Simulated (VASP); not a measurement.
Set up this calculation in VASP 6.6.1, as the native input.

```
Task                    : single point
Functional              : PBE
Potentials or basis     : VASP PAW PBE potentials, release 64 (Cs_sv, I)
Cutoff                  : 400 eV
k mesh                  : 6 × 6 × 6
Occupations             : gaussian, width 0.05 eV
Spin                    : no spin polarisation
Dipole correction       : no
k mesh for the DOS      : 9 × 9 × 9
Occupations for the DOS : tetrahedron
Further INCAR settings  : ALGO = Normal; EDIFF = 1e-06; NBANDS = 15
```

CsI:

```
CELL_PARAMETERS angstrom
0.00000 3.90508 3.90508
3.90508 0.00000 3.90508
3.90508 3.90508 0.00000
ATOMIC_POSITIONS crystal
Cs 0.00000 0.00000 0.00000
I 0.50000 0.50000 0.50000
```

The input as run:

POSCAR

```
CsI
1.0
    0.0000000000      3.9050812520      3.9050812520
    3.9050812520      0.0000000000      3.9050812520
    3.9050812520      3.9050812520      0.0000000000
Cs I
1 1
Direct
    0.0000000000      0.0000000000      0.0000000000
    0.5000000000      0.5000000000      0.5000000000
```

INCAR.step1

```
ALGO = Normal
EDIFF = 1E-6
ENCUT = 400
GGA = PE
GGA_COMPAT = F
ISIF = 2
ISMEAR = 0
LASPH = T
LCHARG = T
LORBIT = 11
LREAL = F
LWAVE = F
NBANDS = 15
NEDOS = 2001
NELM = 120
PREC = Accurate
SIGMA = 0.05
```

KPOINTS.step1

```
k-points
0
Gamma
  6 6 6
```

INCAR.step2

```
ALGO = Normal
EDIFF = 1E-6
ENCUT = 400
GGA = PE
GGA_COMPAT = F
ICHARG = 11
ISIF = 2
ISMEAR = -5
LASPH = T
LCHARG = F
LORBIT = 10
LREAL = F
LWAVE = F
NBANDS = 15
NEDOS = 1001
NELM = 120
PREC = Accurate
SIGMA = 0.05
```

KPOINTS.step2

```
k-points
0
Gamma
  9 9 9
```

Potentials or basis: VASP PAW PBE potentials, release 64 (Cs_sv, I).

Launch:

```bash
$ cat potpaw_PBE.64/Cs_sv/POTCAR potpaw_PBE.64/I/POTCAR > POTCAR
$ cp INCAR.step1 INCAR
$ cp KPOINTS.step1 KPOINTS
$ mpirun -np 1 vasp_std > vasp.out
$ cp INCAR.step2 INCAR
$ cp KPOINTS.step2 KPOINTS
$ mpirun -np 1 vasp_std > vasp.out
```

It gave:

* Valence electrons inside the program's atomic spheres: Cs 6.58; I 4.33

Run time: 47 s on 1 thread of Intel Xeon 8259CL (shared host), peak memory 0.21 GiB.
